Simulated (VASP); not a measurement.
ZrAg4Se3:

```
Zr Ag Se
1.0
     4.42098    0.00000    0.00000
    -2.21049    3.82868    0.00000
     0.00000    0.00000   10.82915
Zr Ag Se
1 4 3
Direct
  0.00000 0.00000 0.25000
  0.66667 0.33333 0.58333
  0.00000 0.00000 0.75000
  0.33333 0.66667 0.41667
  0.66667 0.33333 0.08333
  0.00000 0.00000 0.00000
  0.33333 0.66667 0.66667
  0.66667 0.33333 0.33333
```

This cell differs from its parent crystal: atoms taken out.

- Program: VASP 6.6.1
- Task: relaxation of cell and atoms
- Functional: PBE
- Potentials or basis: VASP PAW PBE potentials, release 64 (Zr_sv, Ag, Se)
- Cutoff: 500 eV
- k mesh: 3 × 3 × 1
- Occupations: gaussian, width 0.15 eV
- Spin: no spin polarisation

At the start: pressure 2.8 GPa; volume 22.91 Å³/atom.

Task: Where does the relaxation end?

Result: Over 19 steps the energy falls by 49.4 meV/atom and the volume is 23.90 Å³/atom (+4.3 %); space group P3m1 (No. 156, to 0.1 Å) before and after.

Step by step:
| step | energy change (eV) | largest force (eV/Å) | pressure (GPa) | volume (Å³) |
| --- | --- | --- | --- | --- |
| 1 | 0.0000 | 0.8941 | 2.81 | 183.30 |
| 2 | -0.2204 | 0.8143 | -0.62 | 194.16 |
| 3 | -0.2280 | 0.8001 | -1.25 | 196.77 |
| 4 | -0.2964 | 0.4977 | -0.09 | 194.35 |
| 5 | -0.2995 | 0.6559 | 0.25 | 193.72 |
| 6 | -0.3470 | 0.3668 | 0.26 | 193.46 |
| 7 | -0.3538 | 0.3379 | 0.31 | 193.32 |
| 8 | -0.3660 | 0.2091 | -0.21 | 194.87 |
| 9 | -0.3691 | 0.1191 | -0.64 | 196.20 |
| 10 | -0.3770 | 0.1388 | -0.34 | 195.13 |
| 11 | -0.3795 | 0.3050 | -0.03 | 194.11 |
| 12 | -0.3849 | 0.2003 | 0.07 | 193.24 |
| 13 | -0.3876 | 0.1084 | 0.25 | 191.95 |
| 14 | -0.3910 | 0.0955 | -0.05 | 192.50 |
| 15 | -0.3914 | 0.0992 | -0.19 | 192.76 |
| 16 | -0.3930 | 0.0875 | 0.02 | 192.06 |
| 17 | -0.3930 | 0.0857 | 0.00 | 192.11 |
| 18 | -0.3941 | 0.0816 | 0.04 | 191.88 |
| 19 | -0.3949 | 0.0766 | 0.16 | 191.18 |

Final structure:
```cif
data_structure
_symmetry_space_group_name_H-M 'P 1'
_symmetry_Int_Tables_number 1
_cell_length_a 4.5598
_cell_length_b 4.5598
_cell_length_c 10.6172
_cell_angle_alpha 90.000
_cell_angle_beta 90.000
_cell_angle_gamma 120.000
_cell_volume 191.18
loop_
_atom_site_label
_atom_site_type_symbol
_atom_site_fract_x
_atom_site_fract_y
_atom_site_fract_z
_atom_site_occupancy
Zr1 Zr 0.00000 0.00000 0.24655 1
Ag1 Ag 0.66667 0.33333 0.59474 1
Ag2 Ag 0.00000 0.00000 0.74718 1
Ag3 Ag 0.33333 0.66667 0.43400 1
Ag4 Ag 0.66667 0.33333 0.05870 1
Se1 Se 0.00000 0.00000 0.00554 1
Se2 Se 0.33333 0.66667 0.68316 1
Se3 Se 0.66667 0.33333 0.31347 1
```

Caveat: the k points lie up to 0.59 Å⁻¹ apart in the final cell; the cell differs from its parent crystal (atoms taken out); the relaxation stopped at a loose force limit of 0.08 eV/Å, so its end isn't a converged minimum.

The PBE cell relaxation behind this (8 atoms in its input) took 11 min on one MPI rank of Intel Xeon 8481C. Command: `mpirun -np 1 vasp_std > vasp.out`. The host was shared with other jobs, which can slow a run.
